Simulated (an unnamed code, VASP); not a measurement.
One calculation of Au, two programs

File INCAR:

```
PREC     = Accurate       # precision mode
ENCUT    = 500            # plane-wave cutoff, eV
EDIFF    = 1E-6           # SCF threshold, eV
ISMEAR   = -1             # smearing method
SIGMA    = 0.03           # smearing width, eV
LREAL    = F              # projectors in reciprocal space
LASPH    = T              # aspherical terms in the spheres
NELM     = 120            # most SCF steps
ALGO     = Normal         # electronic algorithm
ISIF     = 2              # what is computed and relaxed
LWAVE    = F              # write WAVECAR
LCHARG   = F              # write CHGCAR
GGA      = PE             # functional
NBANDS   = 18             # bands
GGA_COMPAT= F
```

KPOINTS

```
regular mesh
0
Gamma
  14 14 8
```

POSCAR

```
Au
1.0
    2.8999984104      0.0000000000      0.0000000000
   -1.4499992052      2.5114722944      0.0000000000
    0.0000000000      0.0000000000      5.0264000000
Au
2
Direct
    0.3333333333      0.6666666667      0.7500000000
    0.6666666667      0.3333333333      0.2500000000
```

Input for the unnamed code:

```yaml
crystal:
  lattice:
    - [2.8999984104, 0.0, 0.0]
    - [-1.4499992052, 2.5114722944, 0.0]
    - [0.0, 0.0, 5.0264]
  atoms:
    - { symbol: Au, position: [0.3333333333, 0.6666666667, 0.75] }
    - { symbol: Au, position: [0.6666666667, 0.3333333333, 0.25] }
kpoints:
  mp_grid: { grid: [14, 14, 8] }
  band_path:
    path:
      - [0.0, 0.0, 0.0]
      - [0.5, 0.0, 0.0]
      - [0.3333333333, 0.3333333333, 0.0]
      - [0.0, 0.0, 0.0]
      - [0.0, 0.0, 0.5]
      - [0.5, 0.0, 0.5]
      - [0.3333333333, 0.3333333333, 0.5]
      - [0.0, 0.0, 0.5]
      - [0.5, 0.0, 0.5]
    npoints: 5
scf:
  occupations: { method: fermi_dirac, width: 0.03 }
hamiltonian:
  xc: pbe
  pseudopotentials: { kind: all_electron, lapw: { basis_error: 0.0005 } }
output:
  forces: true
  stress: true
  eigenvalues: true
```

Change from the starting cell: zz strain of +3 %.

Alike in both runs: task single point; functional PBE; k mesh 14 × 14 × 8; occupations fermi-dirac, width 0.03 eV; no spin polarisation.

```csv
,VASP,unnamed code
version,VASP 6.6.1,unnamed code
potentials or method,"VASP PAW PBE potentials, release 64 (Au), cutoff 500 eV","all-electron LAPW, scalar-relativistic"
```

```tsv
	VASP	unnamed code	unnamed code less VASP
pressure (GPa)	-1.9	-1.7	+0.19
traceless stress, the component that is largest in VASP (GPa)	-1.05	-1.05	+0.006
```

The unnamed code ran all-electron here, and VASP with PAW potentials.

Spin-orbit coupling is off throughout.

How long it took:

- unnamed code: 100 s of wall time on 1 thread of an Intel Xeon Platinum 8175M (Skylake/Cascade Lake), started by `dft run input.yaml --threads 1 --pin off --max-ram 3072MiB --backend cpu --events-out ev --progress --plain --runs-dir out`.

Each run was timed once on a shared host, so it is rough. A time includes anything else that the run computed. The unnamed code was a development build.
